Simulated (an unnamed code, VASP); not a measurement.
**Two plane-wave programs on Ca**

```
Ca
1.0
     0.00000    2.67145    2.67145
     2.67145    0.00000    2.67145
     2.67145    2.67145    0.00000
Ca
1
Direct
  0.00000 0.00000 0.00000
```

Alike in both runs: task single point; functional LDA; k mesh 10 × 10 × 10; occupations methfessel-paxton of order 1, width 0.3 eV; no spin polarisation.

```csv
,VASP,unnamed code
version,VASP 6.6.1,unnamed code
potentials or method,"VASP PAW LDA potentials, release 64 (Ca_sv), cutoff 520 eV","plane waves (420 eV) with PAW, scalar-relativistic"
valence electrons in the cell,10,10
```

```csv
,VASP,unnamed code,unnamed code less VASP
pressure (GPa),0.0,0.0,-0.01
```

LDA's correlation is that of Perdew and Zunger in VASP and of Perdew and Wang (1992) in the unnamed code.

Run times:

|  | VASP | unnamed code |
| --- | --- | --- |
| wall time | not given | 0.29 s |
| run on | 1 core | 2 threads |
| processor | Intel Xeon Platinum 8259CL (Skylake/Cascade Lake) | Intel Xeon 6975P-C (Granite Rapids) |
| launch command | `mpirun -np 1 vasp_std > vasp.out` | `dft run input.yaml --threads 2 --pin off --max-ram 5120MiB --backend cpu --events-out ev --progress --plain --runs-dir out` |

Each run was timed once on a shared host, so it is rough. A time includes anything else that the run computed. The unnamed code was a development build.
